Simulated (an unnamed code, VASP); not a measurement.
# One calculation of KI, two programs

```
CELL_PARAMETERS angstrom
0.00000 3.52667 3.52667
3.52667 0.00000 3.52667
3.52667 3.52667 0.00000
ATOMIC_POSITIONS crystal
K 0.00000 0.00000 0.00000
I 0.50000 0.50000 0.50000
```

Alike in both runs: task single point; functional PBEsol; k mesh 4 × 4 × 4; occupations gaussian, width 0.1 eV; no spin polarisation.

|  | VASP | unnamed code |
| --- | --- | --- |
| version | VASP 6.6.1 | unnamed code |
| potentials or method | VASP PAW PBE potentials, release 64 (K_sv, I) | scalar-relativistic, plane waves, PAW |
| plane-wave cutoff (eV) | 500 | 420 |
| valence electrons in the cell | 16 | 26 |

VASP gave:

| Property | Result |
| --- | --- |
| gap on the k mesh at the Fermi level (eV) | 3.82 |
| least direct gap on the mesh (eV) | 3.82 |
| pressure (GPa) | -0.2 |

Task: Estimate the unnamed code's values.

Result: gap on the k mesh at the Fermi level (eV): 3.83; least direct gap on the mesh (eV): 3.83; pressure (GPa): -0.2.

VASP's potentials were made for PBE, not for PBEsol. VASP's potentials hold 16 valence electrons a cell and the unnamed code's 26, so a difference there can come from the potentials and not from the codes.

Neither program's run includes spin-orbit coupling.
